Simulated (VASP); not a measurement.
# Fe (Im-3m) in VASP: notebook

The runs below take Fe through single point, with PBE.

Everything below comes from runs of VASP 6.6.1. Logs are shortened: lines on timing, memory, paths and dates and some standing lists are left out, and cuts for length are marked.

## Step 1: The cell of the first run

It takes space group Im-3m (No. 229, cubic). Conventional cell: a = 2.773 Å, b = 2.773 Å, c = 2.773 Å, α = 90.00°, β = 90.00°, γ = 90.00°. Within 3.2 Å of Fe (site symmetry m-3m) lie 14 Fe at 2.40 to 2.77 Å.

## Step 2: Single point, PBE

The input, INCAR:

```
  ALGO = Normal
  EDIFF = 1E-6
  ENCUT = 600
  GGA = PE
  GGA_COMPAT = F
  ISIF = 2
  ISMEAR = -1
  LASPH = T
  LCHARG = T
  LELF = T
  LREAL = F
  LVHAR = T
  LWAVE = F
  NBANDS = 10
  NELM = 120
  PREC = Accurate
  SIGMA = 0.06122561905347299
```

The input, KPOINTS:

```
k-points
0
Gamma
  12 12 12
```

The input, POSCAR:

```
Fe
1.0
   -1.3866036848      1.3866036848      1.3866036848
    1.3866036848     -1.3866036848      1.3866036848
    1.3866036848      1.3866036848     -1.3866036848
Fe
1
Direct
    0.0000000000      0.0000000000      0.0000000000
```

Potentials or basis: VASP PAW PBE potentials, release 64 (Fe).

On the command line:

```sh
$ cat potpaw_PBE.64/Fe/POTCAR > POTCAR
$ mpirun -np 1 vasp_std > vasp.out
```

OUTCAR:

```text
EDIFF = 1E-6
   ENCUT = 600
   GGA = PE
   ISIF = 2
   ISMEAR = -1
   LASPH = T
   LREAL = F
   NELM = 120
   PREC = Accurate

 ion  position               nearest neighbor table
   1  0.000  0.000  0.000-

  LATTYP: Found a body centered cubic cell.
 ALAT       =     2.7732073696

  Lattice vectors:

 A1 = (  -1.3866036848,   1.3866036848,   1.3866036848)
 A2 = (   1.3866036848,  -1.3866036848,   1.3866036848)
 A3 = (   1.3866036848,   1.3866036848,  -1.3866036848)

Analysis of symmetry for initial positions (statically):
=====================================================================
 Subroutine PRICEL returns:
 Original cell was already a primitive cell.

 Routine SETGRP: Setting up the symmetry group for a
 body centered cubic supercell.

 Subroutine GETGRP returns: Found 48 space group operations
 (whereof 48 operations were pure point group operations)
 out of a pool of 48 trial point group operations.

The static configuration has the point symmetry O_h .

Analysis of symmetry for dynamics (positions and initial velocities):
=====================================================================
 Subroutine PRICEL returns:
 Original cell was already a primitive cell.

 Routine SETGRP: Setting up the symmetry group for a
 body centered cubic supercell.

 Subroutine GETGRP returns: Found 48 space group operations
 (whereof 48 operations were pure point group operations)
 out of a pool of 48 trial point group operations.

The dynamic configuration has the point symmetry O_h .

 Subroutine INISYM returns: Found 48 space group operations
 (whereof 48 operations are pure point group operations),
 and found     1 'primitive' translations

----------------------------------------------------------------------------------------

                                     Primitive cell

  volume of cell :      10.6639

  direct lattice vectors                    reciprocal lattice vectors
    -1.386603685  1.386603685  1.386603685     0.000000000  0.360593301  0.360593301
     1.386603685 -1.386603685  1.386603685     0.360593301  0.000000000  0.360593301
     1.386603685  1.386603685 -1.386603685     0.360593301  0.360593301  0.000000000

  length of vectors
     2.401668032  2.401668032  2.401668032     0.509955937  0.509955937  0.509955937

  position of ions in fractional coordinates (direct lattice)
     0.000000000  0.000000000  0.000000000

[... 77 lines left out ...]
   EDIFFG = 0.1E-04   stopping-criterion for IOM
   NSW    =      0    number of steps for IOM
   IBRION =     -1    ionic relax: 0-MD 1-quasi-New 2-CG
   NFREE  =      0    steps in history (QN), initial steepest desc. (CG)
   ISIF   =      2    stress and relaxation
   ISYM   =      2    0-nonsym 1-usesym 2-fastsym
   POTIM  = 0.5000    time-step for ionic-motion
   TEBEG  =    0.0;   TEEND  =   0.0 temperature during run
   PSTRESS=    0.0 pullay stress
   NELECT =       8.0000    total number of electrons
   NUPDOWN=      -1.0000    fix difference up-down
   EMIN   =  10.00;   EMAX   =-10.00  energy-range for DOS
   EFERMI =   0.00;   METHOD = LEGACY
   ISMEAR =    -1;   SIGMA  =   0.06  broadening in eV -4-tet -1-fermi 0-gaus
   EFERMI_NEDOS =   21; number of points for ismear=-14 and -15
   IALGO  =     38    algorithm
   IMIX   =      4    mixing-type and parameters
     AMIX     =   0.40;   BMIX     =  1.00
     AMIX_MAG =   1.60;   BMIX_MAG =  1.00
  volume/ion in A,a.u.               =      10.66        71.96
  Fermi-wavevector in a.u.,A,eV,Ry     =   1.487530  2.811025 30.106241  2.212746
  Thomas-Fermi vector in A             =   2.600679
   LORBIT       =      0    0 simple, 1 ext, 2 COOP (PROOUT), +10 PAW based schemes
   GGA     = PE    functional components
   LHFCALC =     F    Hartree Fock is set to
   AEXX    =    0.0000 exact exchange contribution
   IVDW    =     0    specifies the selected vdW correction
   LEPSILON=     F    determine dielectric tensor
   LRPA    =     F    only Hartree local field effects (RPA)
 non-spin polarized calculation
  energy-cutoff  :      600.00
  volume of cell :       10.66
 maximum number of plane-waves:       370
   NGX =  9   NGY =  9   NGZ =  9

 number of electron       7.9999997 magnetization

 Free energy of the ion-electron system (eV)
  ---------------------------------------------------
  ext. energy  EPLUGINS =         0.00000000
  ---------------------------------------------------
  free energy    TOTEN  =        -7.78112698 eV

  energy without entropy =       -7.73884591  energy(sigma->0) =       -7.75998645

 E-fermi :   6.5522     XC(G=0): -13.5228

 val. band max:        6.5520986919   @ k =   0.1667   0.0833   0.0833
 cond. band min:       6.5556767448   @ k =   0.4167   0.0833   0.0833
 fundamental gap:      0.0035780530
 Fermi energy:         6.5521780173

 k-point     1 :       0.0000    0.0000    0.0000
  band No.  band energies     occupation
      1      -2.2441      2.00000
      2       4.8015      2.00000
      3       4.8015      2.00000
      4       4.8015      2.00000
      5       6.5040      1.37399
      6       6.5041      1.37398
      7      32.0438      0.00000
      8      32.0438      0.00000
      9      32.0438      0.00000
     10      37.7104      0.00000
[... 287 lines left out ...]
 k-point    24 :       0.4167    0.0833    0.0833
  band No.  band energies     occupation
      1       2.1617      2.00000
      2       3.4666      2.00000
      3       5.5503      2.00000
      4       6.5557      0.97144
      5       6.7573      0.06775
      6       9.8850      0.00000
      7      15.0060      0.00000
      8      23.0358      0.00000
      9      24.8460      0.00000
     10      34.1774      0.00000

 [... further k-points ...]

------------------------ aborting loop because EDIFF is reached ----------------------------------------

  FORCE on cell =-STRESS in cart. coord.  units (eV):
  Direction    XX          YY          ZZ          XY          YZ          ZX
  --------------------------------------------------------------------------------------
  -------------------------------------------------------------------------------------
  Total       -0.2957161     -0.2957161     -0.2957161     -0.0000000     -0.0000000     -0.0000000
  in kB      -44.4292043    -44.4292043    -44.4292043     -0.0000000     -0.0000000     -0.0000000
  external PRESSURE =     -44.4292043 kB  Pullay stress =       0.0000000 kB

 VOLUME and BASIS-vectors are now :
 -----------------------------------------------------------------------------
  energy-cutoff  :      600.00
  volume of cell :       10.66
      direct lattice vectors                 reciprocal lattice vectors
    -1.386603685  1.386603685  1.386603685     0.000000000  0.360593301  0.360593301
     1.386603685 -1.386603685  1.386603685     0.360593301  0.000000000  0.360593301
     1.386603685  1.386603685 -1.386603685     0.360593301  0.360593301  0.000000000

 POSITION                                       TOTAL-FORCE (eV/Angst)
 -----------------------------------------------------------------------------------
      0.00000      0.00000      0.00000         0.000000      0.000000      0.000000
 -----------------------------------------------------------------------------------
    total drift:                                0.000000     -0.000000      0.000000

  FREE ENERGIE OF THE ION-ELECTRON SYSTEM (eV)
  ---------------------------------------------------
  free  energy   TOTEN  =        -7.7811269842 eV

  energy  without entropy=       -7.7388459071  energy(sigma->0) =       -7.75998645
```

OSZICAR:

```text
N       E                     dE             d eps       ncg     rms          rms(c)
DAV:   1     0.206507215992E+02    0.20651E+02   -0.48994E+03  1488   0.119E+03
DAV:   2    -0.858257389259E+01   -0.29233E+02   -0.27889E+02  1446   0.143E+02
DAV:   3    -0.925374392552E+01   -0.67117E+00   -0.66604E+00  1576   0.269E+01
DAV:   4    -0.925665549793E+01   -0.29116E-02   -0.29111E-02  1544   0.165E+00
DAV:   5    -0.925667712684E+01   -0.21629E-04   -0.21628E-04  1558   0.135E-01    0.117E+01
DAV:   6    -0.789974629049E+01    0.13569E+01   -0.11952E+01  1552   0.541E+01    0.219E+00
DAV:   7    -0.779931693742E+01    0.10043E+00   -0.70820E-01  1578   0.126E+01    0.931E-01
DAV:   8    -0.778450555142E+01    0.14811E-01   -0.14076E-02  2146   0.122E+00    0.335E-01
DAV:   9    -0.778112562737E+01    0.33799E-02   -0.20151E-03  1704   0.332E-01    0.610E-02
DAV:  10    -0.778113352527E+01   -0.78979E-05   -0.96975E-06  1616   0.414E-02    0.304E-02
DAV:  11    -0.778112685120E+01    0.66741E-05   -0.31331E-07   868   0.665E-03    0.148E-03
DAV:  12    -0.778112698417E+01   -0.13297E-06   -0.10909E-08   744   0.135E-03
   1 F= -.77811270E+01 E0= -.77599864E+01  d E =-.422811E-01
```

stdout:

```text
POSCAR found type information on POSCAR Fe
 POSCAR found :  1 types and       1 ions
 scaLAPACK will be used
 LDA part: xc-table for (Slater+PW92), standard interpolation
 POSCAR, INCAR and KPOINTS ok, starting setup
 FFT: planning ... GRIDC
 FFT: planning ... GRID_SOFT
 FFT: planning ... GRID
 WAVECAR not read
 entering main loop
```

Wall time 16 s (1 thread of Intel Xeon 8259CL, shared host); peak memory 0.13 GiB.

What came out:

```
Free energy            : -7.7811 eV
Pressure               : -4.4 GPa
Band gap on the k mesh : zero (band 4 reaches 7.56 eV, above the bottom of band 5 at 5.46 eV)
```

Caveat: the run has no spin polarisation. Spin polarisation is off, so any magnetic state and its effect on volume and gap are missing.

## Step 3: Single point, PBE

The input, INCAR:

```
SYSTEM = Fe
PREC = Accurate
ENCUT = 600
EDIFF = 1E-6
ISMEAR = -1
SIGMA = 0.06122561905347299
LREAL = .FALSE.
LASPH = .TRUE.
NELM = 120
ALGO = Normal
ISIF = 2
LWAVE = .FALSE.
LCHARG = .FALSE.
GGA = PE
NBANDS = 10
GGA_COMPAT = .FALSE.
```

The input, KPOINTS:

```
regular mesh
0
G
  12 12 12
  0 0 0
```

POSCAR is that of step 2.

Potentials or basis: VASP PAW PBE potentials, release 64 (Fe).

On the command line:

```sh
$ cat potpaw_PBE.64/Fe/POTCAR > POTCAR
$ mpirun -np 1 vasp_std > vasp.out
```

Wall time 16 s (1 thread of Intel Xeon 8259CL, shared host); peak memory 0.13 GiB.

Results (log left out):

- Free energy: -7.7811 eV
- Pressure: -4.4 GPa
- Band gap on the k mesh: zero (band 4 reaches 7.56 eV, above the bottom of band 5 at 5.46 eV)

Levels at points of the mesh, in eV from the Fermi level:
| k point | band 2 | band 3 | band 4 | band 5 | band 6 | band 7 |
| --- | --- | --- | --- | --- | --- | --- |
| (0.00, 0.00, 0.00) | -1.75 | -1.75 | -1.75 | -0.05 | -0.05 | 25.49 |
| (0.50, 0.00, 0.00) | -3.02 | -0.07 | 0.19 | 0.49 | 1.32 | 8.40 |
| (0.50, 0.50, 0.50) | -4.55 | 1.01 | 1.01 | 1.01 | 10.46 | 10.46 |

Caveat: the run has no spin polarisation. Spin polarisation is off, so any magnetic state and its effect on volume and gap are missing.
